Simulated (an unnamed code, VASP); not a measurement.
# ScInSbP3 in VASP and in the unnamed code

```
CELL_PARAMETERS angstrom
4.97718 0.00000 0.00000
-2.48859 4.31036 0.00000
0.00000 0.00000 6.72403
ATOMIC_POSITIONS crystal
Sc 0.33333 0.66667 0.50000
In 0.00000 0.00000 0.50000
Sb 0.33333 0.66667 0.00000
P 0.66667 0.33333 0.17016
P 0.66667 0.33333 0.82984
P 0.66667 0.33333 0.50000
```

Alike in both runs: functional PBE; k mesh 12 × 12 × 6; occupations gaussian, width 0.1 eV; no spin polarisation.

The unnamed code relaxed the structure, and its values are those at the end. VASP's run is a single point on that final structure, the one shown.

|  | VASP | unnamed code |
| --- | --- | --- |
| version | VASP 6.6.1 | unnamed code |
| potentials or method | VASP PAW PBE potentials, release 64 (Sc_sv, In_d, Sb, P) | scalar-relativistic, plane waves, PAW |
| plane-wave cutoff (eV) | 520 | 420 |
| valence electrons in the cell | 44 | 54 |

```csv
,VASP,unnamed code,unnamed code less VASP
gap on the k mesh at the Fermi level (eV),none,none,-
pressure (GPa),-0.1,0.0,+0.07
```

A gap of «none» marks a metal or a gap that the smearing closes. The functional is the same, so the differences come from potentials, cutoffs and numerics. VASP's potentials hold 44 valence electrons a cell and the unnamed code's 54, so a difference there can come from the potentials and not from the codes.

Neither program's run includes spin-orbit coupling.

Cost of the runs:

|  | VASP | unnamed code |
| --- | --- | --- |
| wall time | not given | 11 min |
| run on | 1 core | 1 thread |
| processor | virtual AMD Turin | AMD EPYC 7571 |
| launch command | `mpirun -np 1 vasp_std > vasp.out` | `dft run input.yaml --threads 1 --pin off --max-ram 2560MiB --backend cpu --events-out ev --progress --plain --runs-dir out` |

Each time is that of a single run on a host shared with other jobs, which can slow it. The unnamed code's time covers its whole relaxation, of 6 steps. The unnamed code was a development build.
